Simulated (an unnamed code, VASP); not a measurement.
# One calculation of MgO, two programs

```
CELL_PARAMETERS angstrom
2.89241 0.00000 0.67642
0.00000 2.99964 0.00000
0.73224 0.00000 5.64384
ATOMIC_POSITIONS crystal
Mg 0.00000 0.00000 0.00000
Mg 0.00000 0.50000 0.50000
O 0.66492 0.00000 0.74193
O 0.33508 0.00000 0.25807
```

Change from the starting cell: ordered vacancies on the anion sites of cadmium iodide (P2/m, No. 10).

Alike in both runs: functional PBE; k mesh 4 × 6 × 4; occupations gaussian, width 0.1 eV; no spin polarisation.

The unnamed code relaxed the structure, and its values are those at the end. VASP's run is a single point on that final structure, the one shown.

|  | VASP | unnamed code |
| --- | --- | --- |
| version | VASP 6.6.1 | unnamed code |
| potentials or method | VASP PAW PBE potentials, release 64 (Mg, O) | scalar-relativistic, plane waves, PAW |
| plane-wave cutoff (eV) | 520 | 420 |
| valence electrons in the cell | 16 | 32 |

VASP gave:

```
gap on the k mesh at the Fermi level (eV) : 1.49
least direct gap on the mesh (eV)         : 1.61
pressure (GPa)                            : -0.3
```

Which values does the unnamed code return?

gap on the k mesh at the Fermi level (eV): 1.51; least direct gap on the mesh (eV): 1.64; pressure (GPa): 0.0.

VASP's potentials hold 16 valence electrons a cell and the unnamed code's 32, so a difference there can come from the potentials and not from the codes.

The k mesh is coarse, so the values compare programs but aren't converged.

Run times:

- unnamed code: 84 s of wall time on 1 thread of an Intel Xeon at 2.7 GHz, started by `dft run input.yaml --threads 1 --pin off --max-ram 2560MiB --backend cpu --events-out ev --progress --plain --runs-dir out`.

Each time is that of a single run on a shared host, so it is rough. The unnamed code's time covers its whole relaxation, of 30 steps. The unnamed code was a development build.
